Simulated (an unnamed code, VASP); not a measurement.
## Two plane-wave programs on MgSI

```
Mg S I
1.0
     2.05615   -2.52597    0.00000
     2.05615    2.52597    0.00000
     0.00000    0.00000    8.24641
Mg S I
1 1 1
Direct
  0.50000 0.50000 0.00000
  0.00000 0.00000 0.00000
  0.00000 0.00000 0.50000
```

Alike in both runs: task relaxation of cell and atoms; functional PBE; k mesh 6 × 6 × 2; occupations gaussian, width 0.1 eV; no spin polarisation.

|  | VASP | unnamed code |
| --- | --- | --- |
| version | VASP 6.6.1 | unnamed code |
| potentials or method | VASP PAW PBE potentials, release 64 (Mg, S, I), cutoff 600 eV | scalar-relativistic, plane waves, PAW |
| valence electrons in the cell | 15 | 33 |

|  | VASP | unnamed code | unnamed code less VASP |
| --- | --- | --- | --- |
| gap on the k mesh at the Fermi level, each at its own relaxed structure (eV) | none | none | - |
| relaxed volume (Å³/atom) | 33.62 | 35.55 | +1.933 |
| relaxed cell length with the largest relative difference (Å) | 8.405 | 8.897 | +0.4921 |

A gap of «none» marks a metal or a gap that the smearing closes. One of these differences is far larger than is usual between the two programs; its cause wasn't traced. VASP's potentials hold 15 valence electrons a cell and the unnamed code's 33, so a difference there can come from the potentials and not from the codes.

The k mesh is coarse, so the values compare programs but aren't converged. Spin-orbit coupling is off throughout. Noted on VASP's run: the volume moved by over 15 %.

Time and hardware:

|  | VASP | unnamed code |
| --- | --- | --- |
| wall time | not given | 40 s |
| run on | 1 core | 1 thread |
| processor | Intel Xeon Platinum 8259CL (Skylake/Cascade Lake) | Intel Xeon Platinum 8259CL (Skylake/Cascade Lake) |
| launch command | `mpirun -np 1 vasp_std > vasp.out` | `dft run input.yaml --threads 1 --pin off --max-ram 2048MiB --backend cpu --events-out ev --progress --plain --runs-dir out` |

Each time is that of a single run on a shared host, so it is rough. The unnamed code's time covers its whole relaxation, of 12 steps. The unnamed code was a development build. These times show the scale of the cost.
